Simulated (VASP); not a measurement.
Input of a VASP 6.6.1 run:

INCAR

```
SYSTEM = Sr4Hf3O10
ALGO = Normal ; DIPOL = 0.5 0.5 0.500
EDIFF = 1E-6 ; ENCUT = 520
GGA = PS ; GGA_COMPAT = .FALSE.
IDIPOL = 3 ; ISIF = 2
ISMEAR = 0 ; LASPH = .TRUE.
LCHARG = .TRUE. ; LDIPOL = .TRUE.
LELF = .TRUE. ; LREAL = .FALSE.
LVACPOTAV = .TRUE. ; LVHAR = .TRUE.
LWAVE = .FALSE. ; NBANDS = 79
NELM = 120 ; NELMDL = -8
PREC = Accurate ; SIGMA = 0.03
```

File KPOINTS:

```
k-points
0
G
  6 6 1
  0 0 0
```

File POSCAR:

```
Sr4Hf3O10
1.0
    4.1063486223      0.0000000000      0.0000000000
    0.0000000000      4.1063486223      0.0000000000
    0.0000000000      0.0000000000     26.3190458670
Sr O Hf
4 10 3
Direct
    0.0000000000      0.0000000000      0.2659670884
    0.0000000000      0.0000000000      0.4219890295
    0.0000000000      0.0000000000      0.5780109705
    0.0000000000      0.0000000000      0.7340329116
    0.5000000000      0.5000000000      0.2659670884
    0.0000000000      0.5000000000      0.3439780590
    0.5000000000      0.0000000000      0.3439780590
    0.5000000000      0.5000000000      0.4219890295
    0.0000000000      0.5000000000      0.5000000000
    0.5000000000      0.0000000000      0.5000000000
    0.5000000000      0.5000000000      0.5780109705
    0.0000000000      0.5000000000      0.6560219410
    0.5000000000      0.0000000000      0.6560219410
    0.5000000000      0.5000000000      0.7340329116
    0.5000000000      0.5000000000      0.3439780590
    0.5000000000      0.5000000000      0.5000000000
    0.5000000000      0.5000000000      0.6560219410
```

Potentials or basis: VASP PAW PBE potentials, release 64 (Sr_sv, O, Hf_pv).

Command:

```bash
$ cat potpaw_PBE.64/Sr_sv/POTCAR potpaw_PBE.64/O/POTCAR potpaw_PBE.64/Hf_pv/POTCAR > POTCAR
$ mpirun -np 1 vasp_std > vasp.out
```

Q: What does it give for the band gap on the k mesh?

A: 2.20 eV (least direct gap 2.46 eV).

Q: What does it give for the largest force?

A: 1.619 eV/Å.

Forces on the atoms (eV/Å):
```
Sr   0.000  0.000  1.619
Sr   0.000  0.000  0.044
Sr   0.000  0.000 -0.044
Sr   0.000  0.000 -1.619
O    0.000  0.000 -0.963
O    0.000  0.000  0.002
O    0.000  0.000  0.002
O    0.000  0.000  0.121
O    0.000  0.000  0.000
O    0.000  0.000  0.000
O    0.000  0.000 -0.121
O    0.000  0.000 -0.002
O    0.000  0.000 -0.002
O    0.000  0.000  0.963
Hf   0.000  0.000 -0.705
Hf   0.000  0.000  0.000
Hf   0.000  0.000  0.705
```

Caveat: the PAW data sets were made with another functional, which shifts forces and pressure a little; spin-orbit coupling is left out, which moves the levels of the heavy elements.

Time and hardware: the PBEsol single point behind this (17 atoms in its input) took 24 min on one MPI rank of virtual AMD Turin. The host was shared with other jobs, which can slow a run.
